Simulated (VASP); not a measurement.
MgC3:

```
Mg C
1.0
     3.43201    0.00000    0.00000
     0.00000    3.43201    0.00000
     0.00000    0.00000    3.43201
Mg C
1 3
Direct
  0.00000 0.00000 0.00000
  0.00000 0.50000 0.50000
  0.50000 0.00000 0.50000
  0.50000 0.50000 0.00000
```

- Program: VASP 6.6.1
- Task: relaxation of cell and atoms
- Functional: PBE
- Potentials or basis: VASP PAW PBE potentials, release 64 (Mg, C)
- Cutoff: 600 eV
- k mesh: 6 × 6 × 6
- Occupations: gaussian, width 0.1 eV
- Spin: no spin polarisation

At the start: pressure -14.6 GPa; volume 10.11 Å³/atom.

How do energy, volume and symmetry change on relaxing?

Over 3 steps the energy falls by 73.7 meV/atom and the volume is 8.69 Å³/atom (-14.1 %); space group Pm-3m (No. 221, to 0.1 Å) before and after.

Step by step:
```tsv
step	energy change (eV)	largest force (eV/Å)	pressure (GPa)	volume (Å³)
1	0.0000	0.0000	-14.64	40.42
2	-0.2914	0.0000	-1.94	35.26
3	-0.2950	0.0000	-0.29	34.74
```

Final structure:
```yaml
crystal:
  lattice:
    - [3.26309, 0.00000, 0.00000]
    - [0.00000, 3.26309, 0.00000]
    - [0.00000, 0.00000, 3.26309]
  atoms:
    - { symbol: Mg, position: [0.00000, 0.00000, 0.00000] }
    - { symbol: C, position: [0.00000, 0.50000, 0.50000] }
    - { symbol: C, position: [0.50000, 0.00000, 0.50000] }
    - { symbol: C, position: [0.50000, 0.50000, 0.00000] }
```

The PBE cell relaxation behind this (4 atoms in its input) took 21 s of wall time on one MPI rank of Intel Xeon Platinum 8259CL (Skylake/Cascade Lake). The command was `mpirun -np 1 vasp_std > vasp.out`. The host was shared with other jobs.
